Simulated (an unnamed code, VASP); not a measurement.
## LiCl in VASP and in the unnamed code

POSCAR

```
LiCl
1.0
   -0.1452419103      2.7140671991      2.7140671991
    2.7140671991     -0.1452419103      2.7140671991
    2.7140671991      2.7140671991     -0.1452419103
Li Cl
1 1
Direct
   -0.0047765474     -0.0047765474     -0.0047765474
    0.2547765474      0.2547765474      0.2547765474
```

INCAR.step1

```
SYSTEM = LiCl
PREC = Accurate
ENCUT = 650
EDIFF = 1E-5
ISMEAR = 0
SIGMA = 0.01
LREAL = .FALSE.
LASPH = .TRUE.
NELM = 120
ALGO = Normal
ISIF = 2
LWAVE = .TRUE.
NBANDS = 12
GGA = PE
GGA_COMPAT = .FALSE.
```

The input INCAR.step2:

```
SYSTEM = LiCl
PREC = Accurate
ENCUT = 650
EDIFF = 1E-6
ISMEAR = 0
SIGMA = 0.01
LREAL = .FALSE.
LASPH = .TRUE.
NELM = 120
ALGO = Normal
ISIF = 2
LWAVE = .FALSE.
LCHARG = .TRUE.
GGA = PE
LHFCALC = .TRUE.
HFSCREEN = 0.2079
PRECFOCK = Normal
LELF = .TRUE.
LVHAR = .TRUE.
NBANDS = 12
ISTART = 1
GGA_COMPAT = .FALSE.
```

The input KPOINTS:

```
Automatic mesh
0
G
  6 6 6
  0 0 0
```

Input for the unnamed code:

```yaml
crystal:
  lattice:
    - [-0.1452419103, 2.7140671991, 2.7140671991]
    - [2.7140671991, -0.1452419103, 2.7140671991]
    - [2.7140671991, 2.7140671991, -0.1452419103]
  atoms:
    - { symbol: Li, position: [-0.0047765474, -0.0047765474, -0.0047765474] }
    - { symbol: Cl, position: [0.2547765474, 0.2547765474, 0.2547765474] }
kpoints:
  mp_grid: { grid: [6, 6, 6] }
  band_path:
    path:
      - [0.0, 0.0, 0.0]
      - [-0.5, -0.5, 0.0]
      - [-0.375, -0.375, 0.25]
      - [-0.375, 0.0, 0.375]
      - [0.0, 0.0, 0.5]
      - [-0.5, -0.25, 0.25]
    npoints: 1
hamiltonian:
  xc: hse06
scf:
  occupations: { method: fixed }
  n_extra_bands: 4
output:
  forces: true
  stress: true
  eigenvalues: true
```

Change from the starting cell: epitaxial_111 strain +4.6%.

Alike in both runs: task single point; functional HSE06; k mesh 6 × 6 × 6; no spin polarisation.

|  | VASP | unnamed code |
| --- | --- | --- |
| version | VASP 6.6.1 | unnamed code |
| potentials or method | VASP PAW PBE potentials, release 64 (Li_sv, Cl) | plane waves, PAW |
| plane-wave cutoff (eV) | 650 | 420 |
| occupations | gaussian, width 0.01 eV | fixed |
| valence electrons in the cell | 10 | 10 |

```csv
,VASP,unnamed code,unnamed code less VASP
gap on the k mesh at the Fermi level (eV),6.96,6.96,+0.003
pressure (GPa),-1.2,-1.1,+0.09
"traceless stress, the component that is largest in VASP (GPa)",0.66,0.66,+0.003
rms of the force components (eV/Å),0.002,0.003,+0.0006
```

Atom by atom the forces differ by 0.001 eV/Å (rms over components). The unnamed code's warnings: stress exchange threshold loose, stress scf threshold loose.
